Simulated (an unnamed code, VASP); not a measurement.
One calculation of AlCo, two programs

Contents of INCAR:

```
SYSTEM = AlCo
ALGO = Fast ; EDIFF = 1E-7
ENCUT = 520 ; GGA = PE
ISIF = 2 ; ISMEAR = 0
LASPH = .True. ; LCHARG = .False.
LREAL = .False. ; LWAVE = .False.
NBANDS = 27 ; NELM = 100
PREC = Accurate ; SIGMA = 0.15
```

Contents of KPOINTS:

```
k-points
0
Gamma
  21 21 7
  0 0 0
```

Contents of POSCAR:

```
AlCo
1.0
    0.0000000000     -2.8519024102      0.0000000000
    0.0000000000      0.0000000000     -2.8519024102
   10.0557072306      0.0000000000      0.0000000000
Al Co
3 3
Direct
    1.0000000000      1.0000000000      0.2126935643
    1.0000000000      1.0000000000      0.4963038907
    1.0000000000      1.0000000000      0.7799142172
    0.5000000000      0.5000000000      0.0708884011
    0.5000000000      0.5000000000      0.3544987275
    0.5000000000      0.5000000000      0.6381090540
```

Input for the unnamed code:

```yaml
crystal:
  lattice:
    - [0.0, -2.8519024102, 0.0]
    - [0.0, 0.0, -2.8519024102]
    - [10.0557072306, 0.0, 0.0]
  atoms:
    - { symbol: Al, position: [1.0, 1.0, 0.2126935643] }
    - { symbol: Al, position: [1.0, 1.0, 0.4963038907] }
    - { symbol: Al, position: [1.0, 1.0, 0.7799142172] }
    - { symbol: Co, position: [0.5, 0.5, 0.0708884011] }
    - { symbol: Co, position: [0.5, 0.5, 0.3544987275] }
    - { symbol: Co, position: [0.5, 0.5, 0.638109054] }
basis:
  ecutwfc: 420
kpoints:
  mp_grid: { grid: [21, 21, 7] }
hamiltonian:
  xc: pbe
scf:
  occupations: { method: gaussian, width: 0.15 }
output:
  forces: true
  stress: true
  eigenvalues: true
```

Alike in both runs: task single point; functional PBE; k mesh 21 × 21 × 7; occupations gaussian, width 0.15 eV; no spin polarisation.

|  | VASP | unnamed code |
| --- | --- | --- |
| version | VASP 6.6.1 | unnamed code |
| potentials or method | VASP PAW PBE potentials, release 64 (Al, Co) | scalar-relativistic, plane waves, PAW |
| plane-wave cutoff (eV) | 520 | 420 |
| valence electrons in the cell | 36 | 60 |

The unnamed code gave:

```
gap on the k mesh at the Fermi level (eV)                     : none
pressure (GPa)                                                : -6.4
traceless stress, the component that is largest in VASP (GPa) : 0.13
rms of the force components (eV/Å)                            : 0.342
```

Question: Estimate VASP's values.

Answer: gap on the k mesh at the Fermi level (eV): none; pressure (GPa): -6.4; traceless stress, the component that is largest in VASP (GPa): 0.07; rms of the force components (eV/Å): 0.338.

Atom by atom the forces differ by 0.004 eV/Å (rms over components). A gap of «none» marks a metal or a gap that the smearing closes. VASP's potentials hold 36 valence electrons a cell and the unnamed code's 60, so a difference there can come from the potentials and not from the codes.

How long it took:

|  | unnamed code | VASP |
| --- | --- | --- |
| wall time | 16 s | not given |
| run on | 2 threads | 1 core |
| processor | Intel Xeon 6975P-C (Granite Rapids) | Intel Xeon 6975P-C (Granite Rapids) |
| launch command | `dft run input.yaml --threads 2 --pin off --max-ram 5120MiB --backend cpu --events-out ev --progress --plain --runs-dir out` | `mpirun -np 1 vasp_std > vasp.out` |

Each time is that of a single run on a shared host, so it is rough. A run may also have computed things that aren't shown. The unnamed code was a development build.
